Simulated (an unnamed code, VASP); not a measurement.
## One calculation of Sc, two programs

```
CELL_PARAMETERS angstrom
5.24823 0.00000 0.00000
-2.62412 4.54510 0.00000
0.00000 0.00000 23.80000
ATOMIC_POSITIONS crystal
Sc 0.33333 0.66667 0.29412
Sc 0.66667 0.33333 0.29412
```

Alike in both runs: functional PBE; k mesh 12 × 12 × 1; occupations gaussian, width 0.1 eV; collinear spin.

The unnamed code relaxed the structure, and its values are those at the end. VASP's run is a single point on that final structure, the one shown.

|  | VASP | unnamed code |
| --- | --- | --- |
| version | VASP 6.6.1 | unnamed code |
| potentials or method | VASP PAW PBE potentials, release 64 (Sc_sv) | scalar-relativistic, plane waves, PAW |
| plane-wave cutoff (eV) | 520 | 420 |
| valence electrons in the cell | 22 | 22 |

```tsv
	VASP	unnamed code	unnamed code less VASP
gap on the k mesh at the Fermi level (eV)	none	none	-
net moment per atom (μB)	1.78	1.78	-0.001
size of the moment on the site where the two differ most (μB)	1.11	1.10	-0.008
```

Site moments also hang on the region over which each program counts them. A gap of «none» marks a metal or a gap that the smearing closes. The functional is the same, so the differences come from potentials, cutoffs and numerics. The unnamed code's warnings: given moment on shells.

Cost of the runs:

|  | unnamed code | VASP |
| --- | --- | --- |
| wall time | 148 s | not given |
| run on | 1 thread | 1 core |
| processor | Intel Xeon Platinum 8488C (Sapphire Rapids) | Intel Xeon 8259CL |
| launch command | `dft run input.yaml --threads 1 --pin off --max-ram 2048MiB --backend cpu --events-out ev --progress --plain --runs-dir out` | `mpirun -np 1 vasp_std > vasp.out` |

Each time is that of a single run on a shared host, so it is rough. The unnamed code's time covers its whole relaxation, of 5 steps. The unnamed code was a development build. These times show the scale of the cost.
